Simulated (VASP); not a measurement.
# TiO2 (P-3m1) in VASP: single point with PBE

Aim: the single point of TiO2 with PBE.

All numbers are computed with VASP 6.6.1; they aren't measurements. Logs are shortened: lines on timing, memory, paths and dates and some standing lists are left out, and cuts for length are marked.

### Step 1. The cell of the first run

The structure is trigonal, space group P-3m1 (No. 164). The conventional cell has a = 2.990 Å, b = 2.990 Å, c = 5.512 Å, α = 90.00°, β = 90.00°, γ = 120.00°. Within 2.6 Å of Ti (site symmetry -3m) lie 6 O at 1.98 Å. Within 2.6 Å of O (site symmetry 3m) lie 3 Ti at 1.98 Å and 3 O at 2.59 Å.

### Step 2. Single point, PBE

POSCAR reads:

```
TiO2
1.0
    2.9895502506      0.0000000000      0.0000000000
   -1.4947751253      2.5890264629      0.0000000000
    0.0000000000      0.0000000000      5.5116843215
Ti O
1 2
Direct
    0.0000000000      0.0000000000      0.5000000000
    0.3333333333      0.6666666667      0.6750443621
    0.6666666667      0.3333333333      0.3249556379
```

INCAR.step1 reads:

```
SYSTEM = TiO2
  PREC = Accurate
  ENCUT = 520
  EDIFF = 1E-6
  ISMEAR = 0
  SIGMA = 0.02
  LREAL = .False.
  LASPH = .True.
  NELM = 120
  ALGO = Normal
  ISIF = 2
  LWAVE = .False.
  LCHARG = .True.
  LMAXMIX = 4
  GGA = PE
  NBANDS = 19
  GGA_COMPAT = .False.
  NEDOS = 2001
  LORBIT = 11
```

KPOINTS.step1 reads:

```
Automatic mesh
0
Gamma
  12 12 4
  0 0 0
```

INCAR.step2 reads:

```
SYSTEM = TiO2
  PREC = Accurate
  ENCUT = 520
  EDIFF = 1E-6
  ISMEAR = -5
  SIGMA = 0.02
  LREAL = .False.
  LASPH = .True.
  NELM = 120
  ALGO = Normal
  ISIF = 2
  LWAVE = .False.
  LCHARG = .False.
  LMAXMIX = 4
  GGA = PE
  LORBIT = 11
  NEDOS = 2001
  ICHARG = 11
  GGA_COMPAT = .False.
```

KPOINTS.step2 reads:

```
Automatic mesh
0
Gamma
  18 18 6
  0 0 0
```

Potentials or basis: VASP PAW PBE potentials, release 64 (Ti_sv, O).

The run is started by

```sh
> cat potpaw_PBE.64/Ti_sv/POTCAR potpaw_PBE.64/O/POTCAR > POTCAR
> cp INCAR.step1 INCAR
> cp KPOINTS.step1 KPOINTS
> mpirun -np 1 vasp_std > vasp.out
> cp INCAR.step2 INCAR
> cp KPOINTS.step2 KPOINTS
> mpirun -np 1 vasp_std > vasp.out
```

OUTCAR:

```text
SYSTEM = TiO2
   PREC = Accurate
   ENCUT = 520
   EDIFF = 1E-6
   ISMEAR = -5
   LREAL = .False.
   LASPH = .True.
   NELM = 120
   ISIF = 2
   GGA = PE
   LORBIT = 11
   ICHARG = 11

 ion  position               nearest neighbor table
   1  0.000  0.000  0.500-   2 1.98   3 1.98   2 1.98   3 1.98   3 1.98   2 1.98
   2  0.333  0.667  0.675-   1 1.98   1 1.98   1 1.98
   3  0.667  0.333  0.325-   1 1.98   1 1.98   1 1.98

  LATTYP: Found a hexagonal cell.
 ALAT       =     2.9895502506
 C/A-ratio  =     1.8436500007

  Lattice vectors:

 A1 = (   2.9895502506,   0.0000000000,   0.0000000000)
 A2 = (  -1.4947751253,   2.5890264629,   0.0000000000)
 A3 = (   0.0000000000,   0.0000000000,   5.5116843215)

Analysis of symmetry for initial positions (statically):
=====================================================================
 Subroutine PRICEL returns:
 Original cell was already a primitive cell.

 Routine SETGRP: Setting up the symmetry group for a
 hexagonal supercell.

 Subroutine GETGRP returns: Found 12 space group operations
 (whereof 12 operations were pure point group operations)
 out of a pool of 24 trial point group operations.

The static configuration has the point symmetry D_3d.

Analysis of symmetry for dynamics (positions and initial velocities):
=====================================================================
 Subroutine PRICEL returns:
 Original cell was already a primitive cell.

 Routine SETGRP: Setting up the symmetry group for a
 hexagonal supercell.

 Subroutine GETGRP returns: Found 12 space group operations
 (whereof 12 operations were pure point group operations)
 out of a pool of 24 trial point group operations.

The dynamic configuration has the point symmetry D_3d.

 Subroutine INISYM returns: Found 12 space group operations
 (whereof 12 operations are pure point group operations),
 and found     1 'primitive' translations

----------------------------------------------------------------------------------------

                                     Primitive cell

  volume of cell :      42.6606

  direct lattice vectors                    reciprocal lattice vectors
     2.989550251  0.000000000  0.000000000     0.334498475  0.193122785  0.000000000
    -1.494775125  2.589026463  0.000000000     0.000000000  0.386245569  0.000000000
     0.000000000  0.000000000  5.511684321     0.000000000  0.000000000  0.181432742

  length of vectors
     2.989550251  2.989550251  5.511684321     0.386245569  0.386245569  0.181432742

  position of ions in fractional coordinates (direct lattice)
     0.000000000  0.000000000  0.500000000
     0.333333333  0.666666667  0.675044362
     0.666666667  0.333333333  0.324955638

  ion indices of the primitive-cell ions
   primitive index   ion index
                 1           1
                 2           2
                 3           3

----------------------------------------------------------------------------------------

 KPOINTS: Automatic mesh

Automatic generation of k-mesh.
 Grid dimensions read from file:
 generate k-points for:   18   18    6

 Generating k-lattice:

  Cartesian coordinates                     Fractional coordinates (reciprocal lattice)
     0.018583249  0.010729044  0.000000000     0.055555556 -0.000000000  0.000000000
     0.000000000  0.021458087  0.000000000     0.000000000  0.055555556  0.000000000
     0.000000000  0.000000000  0.030238790     0.000000000  0.000000000  0.166666667

  Length of vectors
     0.021458087  0.021458087  0.030238790

  Shift w.r.t. Gamma in fractional coordinates (k-lattice)
     0.000000000  0.000000000  0.000000000

 TETIRR: Found   2825 inequivalent tetrahedra from    11664

 Subroutine IBZKPT returns following result:
 ===========================================

 Found    202 irreducible k-points:

 Following reciprocal coordinates:
            Coordinates               Weight
  0.000000  0.000000  0.000000      1.000000
  0.055556  0.000000  0.000000      6.000000
  0.111111  0.000000  0.000000      6.000000
  0.166667  0.000000  0.000000      6.000000
  0.222222  0.000000  0.000000      6.000000
  0.277778  0.000000  0.000000      6.000000
[... 16 lines left out ...]
  0.333333  0.111111  0.000000     12.000000
  0.388889  0.111111  0.000000     12.000000
 [... further k-points ...]
   k-points           NKPTS =    202   k-points in BZ     NKDIM =    202   number of bands    NBANDS=     16
   number of dos      NEDOS =   2001   number of ions     NIONS =      3
   total plane-waves  NPLWV =  24192
   dimension x,y,z NGX =    24 NGY =   24 NGZ =   42
   dimension x,y,z NGXF=    48 NGYF=   48 NGZF=   84
   ions per type =               1   2
   NGX,Y,Z   is equivalent  to a cutoff of  13.35, 13.35, 12.67 a.u.
   NGXF,Y,Z  is equivalent  to a cutoff of  26.69, 26.69, 25.34 a.u.
 SYSTEM =  TiO2
   PREC   = accura    normal or accurate (medium, high low for compatibility)
   ISTART =      0    job   : 0-new  1-cont  2-samecut
   ICHARG =     11    charge: 1-file 2-atom 10-const
   ISPIN  =      1    spin polarized calculation?
   LNONCOLLINEAR =      F non collinear calculations
   LSORBIT =      F    spin-orbit coupling
   LASPH  =      T    aspherical Exc in radial PAW
   ENCUT  =  520.0 eV  38.22 Ry    6.18 a.u.   5.56  5.56 10.25*2*pi/ulx,y,z
   NELM   =    120;   NELMIN=  2; NELMDL=  0     # of ELM steps
   EDIFF  = 0.1E-05   stopping-criterion for ELM
   LREAL  =      F    real-space projection
   EDIFFG = 0.1E-04   stopping-criterion for IOM
   NSW    =      0    number of steps for IOM
   IBRION =     -1    ionic relax: 0-MD 1-quasi-New 2-CG
   NFREE  =      0    steps in history (QN), initial steepest desc. (CG)
   ISIF   =      2    stress and relaxation
   ISYM   =      2    0-nonsym 1-usesym 2-fastsym
   POTIM  = 0.5000    time-step for ionic-motion
   TEBEG  =    0.0;   TEEND  =   0.0 temperature during run
   PSTRESS=    0.0 pullay stress
   NELECT =      24.0000    total number of electrons
   NUPDOWN=      -1.0000    fix difference up-down
   EMIN   =  10.00;   EMAX   =-10.00  energy-range for DOS
   EFERMI =   0.00;   METHOD = LEGACY
   ISMEAR =    -5;   SIGMA  =   0.02  broadening in eV -4-tet -1-fermi 0-gaus
   EFERMI_NEDOS =   21; number of points for ismear=-14 and -15
   IALGO  =     38    algorithm
   IMIX   =      4    mixing-type and parameters
     AMIX     =   0.40;   BMIX     =  1.00
     AMIX_MAG =   1.60;   BMIX_MAG =  1.00
  volume/ion in A,a.u.               =      14.22        95.96
  Fermi-wavevector in a.u.,A,eV,Ry     =   1.351459  2.553888 24.850261  1.826443
  Thomas-Fermi vector in A             =   2.478879
   LORBIT       =     11    0 simple, 1 ext, 2 COOP (PROOUT), +10 PAW based schemes
   GGA     = PE    functional components
   LHFCALC =     F    Hartree Fock is set to
   AEXX    =    0.0000 exact exchange contribution
   IVDW    =     0    specifies the selected vdW correction
   LEPSILON=     F    determine dielectric tensor
   LRPA    =     F    only Hartree local field effects (RPA)
 non-spin polarized calculation
 Fermi weights with tetrahedron method with Bloechl corrections
  energy-cutoff  :      520.00
  volume of cell :       42.66
 maximum number of plane-waves:      1185
 NGX is ok and might be reduce to    24

 number of electron      24.0000006 magnetization

 Free energy of the ion-electron system (eV)
  ---------------------------------------------------
  ext. energy  EPLUGINS =         0.00000000
  ---------------------------------------------------
  free energy    TOTEN  =       -26.49738745 eV

  energy without entropy =      -26.49738745  energy(sigma->0) =      -26.49738745

 E-fermi :   0.9220     XC(G=0):  -9.2024

 val. band max:        0.8954795317   @ k =   0.1667   0.1111   0.0000
 cond. band min:       3.5172669234   @ k =   0.0000   0.0000   0.5000
 fundamental gap:      2.6217873917
 Fermi energy:         0.9219603615

 k-point     1 :       0.0000    0.0000    0.0000
  band No.  band energies     occupation
      1     -55.5322      2.00000
      2     -31.7956      2.00000
      3     -31.5139      2.00000
      4     -31.5139      2.00000
      5     -16.5943      2.00000
      6     -14.8051      2.00000
[... 8 lines left out ...]
     15       5.2051      0.00000
     16       7.6935      0.00000

 k-point     2 :       0.0556    0.0000    0.0000
  band No.  band energies     occupation
      1     -55.5300      2.00000
      2     -31.7918      2.00000
      3     -31.5321      2.00000
      4     -31.5173      2.00000
      5     -16.5535      2.00000
      6     -14.8265      2.00000
[... 8 lines left out ...]
     15       5.1925      0.00000
     16       7.6006      0.00000

 k-point     3 :       0.1111    0.0000    0.0000
  band No.  band energies     occupation
      1     -55.5239      2.00000
      2     -31.7809      2.00000
      3     -31.5841      2.00000
      4     -31.5270      2.00000
      5     -16.4363      2.00000
      6     -14.8872      2.00000
[... 8 lines left out ...]
     15       5.1530      0.00000
     16       7.3626      0.00000

 k-point     4 :       0.1667    0.0000    0.0000
  band No.  band energies     occupation
      1     -55.5146      2.00000
      2     -31.7646      2.00000
      3     -31.6624      2.00000
      4     -31.5419      2.00000
      5     -16.2581      2.00000
      6     -14.9767      2.00000
[... 8 lines left out ...]
     15       5.0840      0.00000
     16       7.0867      0.00000
[... 324 lines left out ...]
 k-point    22 :       0.2778    0.1111    0.0000
  band No.  band energies     occupation
      1     -55.4763      2.00000
      2     -31.9472      2.00000
      3     -31.6955      2.00000
      4     -31.6299      2.00000
      5     -15.6129      2.00000
      6     -15.2192      2.00000
[... 8 lines left out ...]
     15       4.6978      0.00000
     16       6.8966      0.00000

 k-point    23 :       0.3333    0.1111    0.0000
  band No.  band energies     occupation
      1     -55.4674      2.00000
      2     -32.0109      2.00000
      3     -31.6799      2.00000
      4     -31.6494      2.00000
      5     -15.5888      2.00000
      6     -15.1398      2.00000
[... 8 lines left out ...]
     15       4.6627      0.00000
     16       6.9830      0.00000

 k-point    24 :       0.3889    0.1111    0.0000
  band No.  band energies     occupation
      1     -55.4616      2.00000
      2     -32.0521      2.00000
      3     -31.6709      2.00000
      4     -31.6608      2.00000
      5     -15.6098      2.00000
      6     -15.0484      2.00000
[... 8 lines left out ...]
     15       4.6646      0.00000
     16       7.0795      0.00000

 [... further k-points ...]

------------------------ aborting loop because EDIFF is reached ----------------------------------------

  FORCE on cell =-STRESS in cart. coord.  units (eV):
  Direction    XX          YY          ZZ          XY          YZ          ZX
  --------------------------------------------------------------------------------------
  -------------------------------------------------------------------------------------
  Total        0.1962106      0.1962106      0.0859902      0.0000000      0.0000000      0.0000000
  in kB        7.3689623      7.3689623      3.2294824      0.0000000      0.0000000      0.0000000
  external PRESSURE =       5.9891357 kB  Pullay stress =       0.0000000 kB

 VOLUME and BASIS-vectors are now :
 -----------------------------------------------------------------------------
  energy-cutoff  :      520.00
  volume of cell :       42.66
      direct lattice vectors                 reciprocal lattice vectors
     2.989550251  0.000000000  0.000000000     0.334498475  0.193122785  0.000000000
    -1.494775125  2.589026463  0.000000000     0.000000000  0.386245569  0.000000000
     0.000000000  0.000000000  5.511684321     0.000000000  0.000000000  0.181432742

 POSITION                                       TOTAL-FORCE (eV/Angst)
 -----------------------------------------------------------------------------------
      0.00000      0.00000      2.75584        -0.000000      0.000000      0.000000
     -0.00000      1.72602      3.72063        -0.000000      0.000000      0.060080
      1.49478      0.86301      1.79105         0.000000     -0.000000     -0.060080
 -----------------------------------------------------------------------------------
    total drift:                               -0.000000      0.000000      0.000000

  FREE ENERGIE OF THE ION-ELECTRON SYSTEM (eV)
  ---------------------------------------------------
  free  energy   TOTEN  =       -26.4973874468 eV

  energy  without entropy=      -26.4973874468  energy(sigma->0) =      -26.49738745

 total charge

# of ion       s       p       d       tot
------------------------------------------
    1        2.213   6.290   1.751  10.255
    2        1.577   3.459   0.000   5.036
    3        1.577   3.459   0.000   5.036
--------------------------------------------------
tot          5.368  13.208   1.751  20.327
```

Run time: 88 s. Hardware: 1 thread of Intel Xeon 6975P-C, shared host; peak memory 0.26 GiB.

What came out:

```
Valence electrons inside the program's atomic spheres : Ti 10.26; O 5.04
```
